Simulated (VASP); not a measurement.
A run of VASP 6.6.1 is set up as follows.

File INCAR:

```
ALGO = Normal
EDIFF = 1E-6
ENCUT = 500
GGA = PE
GGA_COMPAT = False
ISIF = 2
ISMEAR = -1
LASPH = True
LCHARG = True
LELF = True
LREAL = False
LVHAR = True
LWAVE = False
NBANDS = 15
NELM = 120
PREC = Accurate
SIGMA = 0.02
```

KPOINTS

```
k-points
0
Gamma
  8 8 8
```

POSCAR

```
SnH2
1.0
    0.0000000000      2.6545080109      2.6545080109
    2.6545080109      0.0000000000      2.6545080109
    2.6545080109      2.6545080109      0.0000000000
Sn H
1 2
Direct
    0.0000000000      0.0000000000      0.0000000000
    0.2500000000      0.2500000000      0.2500000000
    0.7500000000      0.7500000000      0.7500000000
```

Potentials or basis: VASP PAW PBE potentials, release 64 (Sn_d, H).

The run is started by

```sh
$ cat potpaw_PBE.64/Sn_d/POTCAR potpaw_PBE.64/H/POTCAR > POTCAR
$ mpirun -np 1 vasp_std > vasp.out
```

(1) Estimate the band gap on the k mesh.

(2) What does it give for the pressure?

Results:

(1) zero (bands 8 and 9 overlap by 5.49 eV).

(2) 1.2 GPa.

Caveat: the structure was generated, so it needn't be the stable form of SnH2; spin-orbit coupling is left out, which moves the levels of the heavy elements.

Cost: the PBE single point behind this (3 atoms in its input) took 21 s of wall time on one MPI rank of Intel Xeon 8481C. The host was shared with other jobs, which can slow a run.
